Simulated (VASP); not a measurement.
# Si31C32 (a cell with a defect) in VASP: single point with PBEsol

Aim: the single point of Si31C32 (a cell with a defect) with PBEsol.

Program: VASP 6.6.1. These are calculated values, not measurements. Logs are shortened: lines on timing, memory, paths and dates and some standing lists are left out, and cuts for length are marked.

**1. The cell of the first run**

The cell holds a defect, 63 atoms: a = 8.714 Å, b = 8.714 Å, c = 8.714 Å, α = 90.00°, β = 90.00°, γ = 90.00°.

**2. Single point, PBEsol, collinear spin**

The input, INCAR:

```
SYSTEM = Si31C32
ALGO = Normal ; EDIFF = 1E-7
ENCUT = 520 ; GGA = PS
ISIF = 2 ; ISMEAR = -1
ISPIN = 2 ; ISYM = 0
LASPH = .True. ; LCHARG = .False.
LORBIT = 11 ; LREAL = Auto
LWAVE = .False. ; MAGMOM = 0 0 0 0 0 0 0 0 0 0 0 0 0 0 0 0 0 0 0 0 0 0 0 0 0 0 0 0 0 0 0 0 0 0 0 0 0 0 0.25 0 0.25 0 0 0 0 0 0 0 0 0.25 0 0 0 0 0 0 0 0 0 0.25 0 0 0
NBANDS = 167 ; NELECT = 253.0
NELM = 150 ; NUPDOWN = 1.0
PREC = Accurate ; SIGMA = 0.05
```

The input, KPOINTS:

```
Automatic mesh
0
Gamma
  1 1 1
  0.25 0.25 0.25
```

The input, POSCAR:

```
Si31C32
1.0
    8.7137060000      0.0000000000      0.0000000000
    0.0000000000      8.7137060000      0.0000000000
    0.0000000000      0.0000000000      8.7137060000
Si C
31 32
Direct
    0.0000620000      0.9997010000      0.0002660000
    0.0000540000      0.9996680000      0.5005320000
    0.0000440000      0.4999710000      0.0002270000
    0.0001840000      0.4995730000      0.5001200000
    0.5003440000      0.9996710000      0.0002170000
    0.4999390000      0.9998170000      0.5001260000
    0.4999290000      0.4995400000      0.0003670000
    0.2503160000      0.2499400000      0.9998780000
    0.2514180000      0.2510440000      0.5004370000
    0.2498580000      0.7493800000      0.0007730000
    0.2515960000      0.7477740000      0.5005430000
    0.7497500000      0.2494940000      0.0007870000
    0.7481680000      0.2512230000      0.5005570000
    0.7498130000      0.7494350000      0.9997910000
    0.7501520000      0.7498020000      0.4985310000
    0.2503050000      0.9992890000      0.2505250000
    0.2498640000      0.0002460000      0.7499340000
    0.2514290000      0.4998830000      0.2516060000
    0.2515840000      0.4999410000      0.7483130000
    0.7497480000      0.0002290000      0.2500550000
    0.7498160000      0.9992120000      0.7500190000
    0.7481290000      0.4999770000      0.2518060000
    0.7501620000      0.4979900000      0.7503550000
    0.9996610000      0.2499670000      0.2505280000
    0.0006230000      0.2494900000      0.7499340000
    0.0006160000      0.7493580000      0.2500490000
    0.9995700000      0.7494500000      0.7500020000
    0.5002740000      0.2510350000      0.2516030000
    0.5003250000      0.2512620000      0.7483030000
    0.5003240000      0.7477650000      0.2517900000
    0.4983620000      0.7497740000      0.7503480000
    0.1252410000      0.1248870000      0.1254550000
    0.1245270000      0.1241400000      0.6248880000
    0.1245400000      0.6243320000      0.1246950000
    0.1247500000      0.6251740000      0.6257520000
    0.6247010000      0.1241480000      0.1246850000
    0.6255580000      0.1243920000      0.6257750000
    0.6255560000      0.6251880000      0.1249870000
    0.6390990000      0.6387210000      0.6392570000
    0.3750380000      0.3746650000      0.1251020000
    0.3661630000      0.3658160000      0.6343880000
    0.3754190000      0.8753330000      0.1247640000
    0.3748100000      0.8753080000      0.6256310000
    0.8756960000      0.3750600000      0.1247580000
    0.8756820000      0.3744310000      0.6256450000
    0.8752020000      0.8748200000      0.1252650000
    0.8757790000      0.8754050000      0.6253320000
    0.3750410000      0.1245110000      0.3752250000
    0.3754230000      0.1242200000      0.8759000000
    0.3661720000      0.6338580000      0.3663880000
    0.3748080000      0.6250490000      0.8758530000
    0.8757150000      0.1242060000      0.3756270000
    0.8751890000      0.1246750000      0.8753730000
    0.8756940000      0.6250640000      0.3749810000
    0.8757610000      0.6247730000      0.8759760000
    0.1248770000      0.3746620000      0.3752240000
    0.1245790000      0.3750510000      0.8759000000
    0.1245930000      0.8753280000      0.3756310000
    0.1250480000      0.8748110000      0.8753710000
    0.6342580000      0.3657780000      0.3663780000
    0.6254140000      0.3744490000      0.8758680000
    0.6254330000      0.8753280000      0.3749900000
    0.6251590000      0.8753800000      0.8759780000
```

Potentials or basis: VASP PAW PBE potentials, release 64 (Si, C).

The run is started by

```console
$ cat potpaw_PBE.64/Si/POTCAR potpaw_PBE.64/C/POTCAR > POTCAR
$ mpirun -np 1 vasp_std > vasp.out
```

OUTCAR:

```text
SYSTEM = Si31C32
   EDIFF = 1E-7
   ENCUT = 520
   GGA = PS
   ISIF = 2
   ISMEAR = -1
   ISPIN = 2
   ISYM = 0
   LASPH = .True.
   LORBIT = 11
   LREAL = Auto
   NELECT = 253.0
   NELM = 150
   NUPDOWN = 1.0
   PREC = Accurate

 ion  position               nearest neighbor table
   1  0.000  1.000  0.000-  53 1.89  46 1.89  59 1.89  32 1.89  20 3.08  12 3.08  10 3.08  25 3.08
                            26 3.08  17 3.08   8 3.08  21 3.08  16 3.08  14 3.08  27 3.08  24 3.08
   2  0.000  1.000  0.501-  33 1.88  47 1.88  58 1.88  52 1.88  17 3.08  25 3.08  27 3.08  21 3.08
                            15 3.08  16 3.08  24 3.08  20 3.09  26 3.09   9 3.10  11 3.10  13 3.10
   3  0.000  0.500  0.000-  34 1.88  55 1.88  57 1.88  44 1.88  26 3.08  10 3.08  14 3.08  27 3.08
                            23 3.08   8 3.08  24 3.08  12 3.09  25 3.09  18 3.10  19 3.10  22 3.10
   4  0.000  0.500  0.500-  56 1.88  54 1.89  45 1.89  35 1.89  24 3.08  19 3.08  11 3.08  27 3.08
                            18 3.08   9 3.08  26 3.08  25 3.08  23 3.08  15 3.08  13 3.08  22 3.08
   5  0.500  1.000  0.000-  36 1.88  63 1.88  49 1.88  42 1.88  12 3.08  20 3.08  21 3.08  14 3.08
                            31 3.08   8 3.08  16 3.08  17 3.09  10 3.09  28 3.10  30 3.10  29 3.10
   6  0.500  1.000  0.500-  48 1.88  62 1.89  43 1.89  37 1.89  16 3.08  29 3.08  13 3.08  28 3.08
                             9 3.08  21 3.08  20 3.08  17 3.08  15 3.08  31 3.08  11 3.08  30 3.08
   7  0.500  0.500  0.000-  40 1.88  61 1.89  51 1.89  38 1.89   8 3.08  22 3.08  30 3.08  18 3.08
                            28 3.08  14 3.08  12 3.08  10 3.08  23 3.08  31 3.08  29 3.08  19 3.08
   8  0.250  0.250  1.000-  40 1.88  49 1.89  57 1.89  32 1.89   7 3.08  25 3.08  17 3.08   5 3.08
                             3 3.08   1 3.08  16 3.09  24 3.09  19 3.09  29 3.09  18 3.09  28 3.09
   9  0.251  0.251  0.500-  41 1.83  48 1.89  56 1.89  33 1.90  19 3.06  29 3.06  18 3.07  28 3.07
[... 63 lines left out ...]
  50  0.366  0.634  0.366-  11 1.83  30 1.83  18 1.83
  51  0.375  0.625  0.876-  31 1.88  10 1.88   7 1.89  19 1.89
  52  0.876  0.124  0.376-   2 1.88  24 1.89  20 1.89  13 1.91
  53  0.875  0.125  0.875-   1 1.89  12 1.89  25 1.89  21 1.89
  54  0.876  0.625  0.375-  15 1.88  26 1.88   4 1.89  22 1.89
  55  0.876  0.625  0.876-   3 1.88  14 1.88  27 1.88  23 1.90
  56  0.125  0.375  0.375-   4 1.88  24 1.88   9 1.89  18 1.89
  57  0.125  0.375  0.876-   3 1.88   8 1.89  25 1.89  19 1.91
  58  0.125  0.875  0.376-   2 1.88  16 1.89  26 1.89  11 1.91
  59  0.125  0.875  0.875-   1 1.89  10 1.89  17 1.89  27 1.89
  60  0.634  0.366  0.366-  13 1.83  22 1.83  28 1.83
  61  0.625  0.374  0.876-  23 1.88  12 1.88   7 1.89  29 1.89
  62  0.625  0.875  0.375-  15 1.88  20 1.88   6 1.89  30 1.89
  63  0.625  0.875  0.876-   5 1.88  14 1.88  21 1.88  31 1.90

IMPORTANT INFORMATION: All symmetrisations will be switched off!
NOSYMM: (Re-)initialisation of all symmetry stuff for point group C_1.

----------------------------------------------------------------------------------------

                                     Primitive cell

  volume of cell :     661.6201

  direct lattice vectors                    reciprocal lattice vectors
     8.713706000  0.000000000  0.000000000     0.114761733  0.000000000  0.000000000
     0.000000000  8.713706000  0.000000000     0.000000000  0.114761733  0.000000000
     0.000000000  0.000000000  8.713706000     0.000000000  0.000000000  0.114761733

  length of vectors
     8.713706000  8.713706000  8.713706000     0.114761733  0.114761733  0.114761733

  position of ions in fractional coordinates (direct lattice)
     0.000062000  0.999701000  0.000266000
     0.000054000  0.999668000  0.500532000
     0.000044000  0.499971000  0.000227000
     0.000184000  0.499573000  0.500120000
     0.500344000  0.999671000  0.000217000
     0.499939000  0.999817000  0.500126000
[... 55 lines left out ...]
     0.625433000  0.875328000  0.374990000
     0.625159000  0.875380000  0.875978000

  ion indices of the primitive-cell ions
   primitive index   ion index
                 1           1
                 2           2
                 3           3
                 4           4
                 5           5
                 6           6
[... 55 lines left out ...]
                62          62
                63          63

----------------------------------------------------------------------------------------

 KPOINTS: Automatic mesh

Automatic generation of k-mesh.
 Grid dimensions read from file:
 generate k-points for:    1    1    1

[... 48 lines left out ...]
   ISIF   =      2    stress and relaxation
   ISYM   =      0    0-nonsym 1-usesym 2-fastsym
   POTIM  = 0.5000    time-step for ionic-motion
   TEBEG  =    0.0;   TEEND  =   0.0 temperature during run
   PSTRESS=    0.0 pullay stress
   NELECT =     253.0000    total number of electrons
   NUPDOWN=       1.0000    fix difference up-down
   EMIN   =  10.00;   EMAX   =-10.00  energy-range for DOS
   EFERMI =   0.00;   METHOD = LEGACY
   ISMEAR =    -1;   SIGMA  =   0.05  broadening in eV -4-tet -1-fermi 0-gaus
   EFERMI_NEDOS =   21; number of points for ismear=-14 and -15
   IALGO  =     38    algorithm
   IMIX   =      4    mixing-type and parameters
     AMIX     =   0.40;   BMIX     =  1.00
     AMIX_MAG =   1.60;   BMIX_MAG =  1.00
  volume/ion in A,a.u.               =      10.50        70.87
  Fermi-wavevector in a.u.,A,eV,Ry     =   1.188262  2.245489 19.210962  1.411966
  Thomas-Fermi vector in A             =   2.324395
   LORBIT       =     11    0 simple, 1 ext, 2 COOP (PROOUT), +10 PAW based schemes
   GGA     = PS    functional components
   LHFCALC =     F    Hartree Fock is set to
   AEXX    =    0.0000 exact exchange contribution
   IVDW    =     0    specifies the selected vdW correction
   LEPSILON=     F    determine dielectric tensor
   LRPA    =     F    only Hartree local field effects (RPA)
 spin polarized calculation
  energy-cutoff  :      520.00
  volume of cell :      661.62
 maximum number of plane-waves:     17779
 NGX is ok and might be reduce to    70

 number of electron     252.9999967 magnetization       1.0000000

 Free energy of the ion-electron system (eV)
  ---------------------------------------------------
  ext. energy  EPLUGINS =         0.00000000
  ---------------------------------------------------
  free energy    TOTEN  =      -486.98905760 eV

  energy without entropy =     -486.90298255  energy(sigma->0) =     -486.94602008

 E-fermi :   8.6285     XC(G=0): -11.4207

 val. band max:        8.5457547418   @ k =   0.2500   0.2500   0.2500
 cond. band min:       8.5286279231   @ k =   0.2500  -0.2500   0.2500
 fundamental gap:     -0.0171268187
 Fermi energy:         8.5211397136

 spin component 1

 k-point     1 :       0.2500    0.2500    0.2500
  band No.  band energies     occupation
      1      -7.3902      1.00000
      2      -6.6283      1.00000
      3      -6.6280      1.00000
      4      -6.4816      1.00000
      5      -5.8592      1.00000
      6      -5.8590      1.00000
[... 553 lines left out ...]
    137      11.9861      0.00000
    138      12.0490      0.00000
 Fermi energy:         8.6285362817

 spin component 2

 k-point     1 :       0.2500    0.2500    0.2500
  band No.  band energies     occupation
      1      -7.3780      1.00000
      2      -6.6174      1.00000
      3      -6.6171      1.00000
      4      -6.4642      1.00000
      5      -5.8482      1.00000
      6      -5.8480      1.00000
[... 553 lines left out ...]
    137      11.9938      0.00000
    138      12.0576      0.00000
 [bands above 138 left out]

------------------------ aborting loop because EDIFF is reached ----------------------------------------

  FORCE on cell =-STRESS in cart. coord.  units (eV):
  Direction    XX          YY          ZZ          XY          YZ          ZX
  --------------------------------------------------------------------------------------
  -------------------------------------------------------------------------------------
  Total       14.7626109     14.7501908     14.7476682      0.0088123      0.0371608      0.0032951
  in kB       35.7490945     35.7190182     35.7129093      0.0213398      0.0899885      0.0079793
  external PRESSURE =      35.7270074 kB  Pullay stress =       0.0000000 kB

 VOLUME and BASIS-vectors are now :
 -----------------------------------------------------------------------------
  energy-cutoff  :      520.00
  volume of cell :      661.62
      direct lattice vectors                 reciprocal lattice vectors
     8.713706000  0.000000000  0.000000000     0.114761733  0.000000000  0.000000000
     0.000000000  8.713706000  0.000000000     0.000000000  0.114761733  0.000000000
     0.000000000  0.000000000  8.713706000     0.000000000  0.000000000  0.114761733

 POSITION                                       TOTAL-FORCE (eV/Angst)
 -----------------------------------------------------------------------------------
      0.00054      8.71110      0.00232         0.031929      0.030584      0.030043
      0.00047      8.71081      4.36149         0.017869      0.020814     -0.042691
      0.00038      4.35660      0.00198         0.019319     -0.043271      0.019936
      0.00160      4.35313      4.35790        -0.001652      0.050517      0.053631
      4.35985      8.71084      0.00189        -0.043952      0.019569      0.020812
      4.35632      8.71211      4.35795         0.051826      0.001561      0.053741
[... 55 lines left out ...]
      5.44984      7.62735      3.26755        -0.022272      0.008848     -0.081140
      5.44745      7.62780      7.63301        -0.021510      0.095585      0.093708
 -----------------------------------------------------------------------------------
    total drift:                                0.032312      0.010216      0.005517

  FREE ENERGIE OF THE ION-ELECTRON SYSTEM (eV)
  ---------------------------------------------------
  free  energy   TOTEN  =      -486.9890576001 eV

  energy  without entropy=     -486.9029825528  energy(sigma->0) =     -486.94602008

 total charge

# of ion       s       p       d       tot
------------------------------------------
    1        0.710   0.979   0.000   1.689
    2        0.714   0.988   0.000   1.702
    3        0.714   0.988   0.000   1.702
    4        0.710   0.976   0.000   1.686
    5        0.714   0.987   0.000   1.702
    6        0.710   0.976   0.000   1.686
[... 55 lines left out ...]
   62        0.834   1.704   0.000   2.538
   63        0.838   1.697   0.000   2.535
--------------------------------------------------
tot         48.878  84.441   0.000 133.319

 magnetization (x)

# of ion       s       p       d       tot
------------------------------------------
    1       -0.000   0.000   0.000  -0.000
    2        0.000   0.003   0.000   0.003
    3        0.000   0.003   0.000   0.003
    4       -0.000  -0.000   0.000  -0.000
    5        0.000   0.003   0.000   0.003
    6       -0.000  -0.000   0.000  -0.000
[... 55 lines left out ...]
   62       -0.000   0.001   0.000   0.001
   63        0.001   0.011   0.000   0.012
--------------------------------------------------
tot          0.030   0.485   0.000   0.515
```

Wall time 2 h (1 thread of Oxide Virtual Turin-like, shared host); peak memory 1.2 GiB.

Results:

```yaml
Free_energy: -486.9891 eV
Largest_force: 0.387 eV/Å
Net_moment: 1.00 μB per cell
Site_moments: Si -0.00, +0.00 (each value once); C +0.00, +0.01, +0.15, +0.09 (each value once) μB
Valence_electrons_inside_the_program's_atomic_spheres: Si 1.69, 1.70 (each value once); C 2.53, 2.54, 2.47 (each value once)
```

Forces on the atoms (eV/Å):
```
Si   0.032  0.031  0.030
Si   0.018  0.021 -0.043
Si   0.019 -0.043  0.020
Si  -0.002  0.051  0.054
Si  -0.044  0.020  0.021
Si   0.052  0.002  0.054
Si   0.052  0.059  0.003
Si   0.042  0.043  0.018
Si   0.140  0.140 -0.092
Si   0.085  0.029  0.015
Si   0.096  0.013  0.049
Si   0.029  0.082  0.013
Si   0.009  0.094  0.045
Si   0.014  0.015  0.019
Si  -0.198 -0.203  0.260
Si   0.045  0.019  0.039
Si   0.084  0.012  0.033
Si   0.139 -0.093  0.144
Si   0.099  0.050  0.015
Si   0.031  0.017  0.083
Si   0.013  0.014  0.013
Si   0.016  0.042  0.095
Si  -0.203  0.260 -0.202
Si   0.017  0.039  0.038
Si   0.012  0.081  0.033
Si   0.015  0.033  0.084
Si   0.017  0.011  0.014
Si  -0.093  0.141  0.143
Si   0.047  0.093  0.017
Si   0.048  0.017  0.098
Si   0.260 -0.201 -0.201
C   -0.033 -0.036 -0.033
C   -0.025 -0.022  0.058
C   -0.026  0.059 -0.024
C   -0.053 -0.040 -0.045
C    0.061 -0.027 -0.022
C   -0.044 -0.054 -0.046
C   -0.044 -0.042 -0.058
C   -0.108 -0.109 -0.105
C   -0.050 -0.053 -0.035
C   -0.106 -0.109  0.045
C   -0.057 -0.021 -0.037
C   -0.081  0.012 -0.022
C   -0.022 -0.058 -0.032
C    0.014 -0.078 -0.024
C   -0.023 -0.025 -0.034
C    0.095  0.097 -0.021
C   -0.049 -0.034 -0.048
C   -0.063 -0.028 -0.030
C   -0.106  0.040 -0.105
C   -0.082 -0.022  0.016
C   -0.031 -0.029 -0.065
C   -0.019 -0.030 -0.019
C    0.013 -0.022 -0.077
C    0.093 -0.015  0.091
C   -0.031 -0.049 -0.049
C   -0.028 -0.061 -0.026
C   -0.033 -0.028 -0.064
C   -0.031 -0.019 -0.021
C    0.044 -0.108 -0.106
C   -0.021 -0.083  0.012
C   -0.022  0.009 -0.081
C   -0.022  0.096  0.094
```

Caveat: the k points lie up to 0.36 Å⁻¹ apart; the cell carries a net charge on a neutralising background, which shifts energy and pressure; the cell is charged against a uniform background, so pressure and absolute levels hang on convention; the PAW data sets were made with another functional, which shifts forces and pressure a little; the total moment is fixed, so each spin has its own Fermi level and the state may be an excited one.
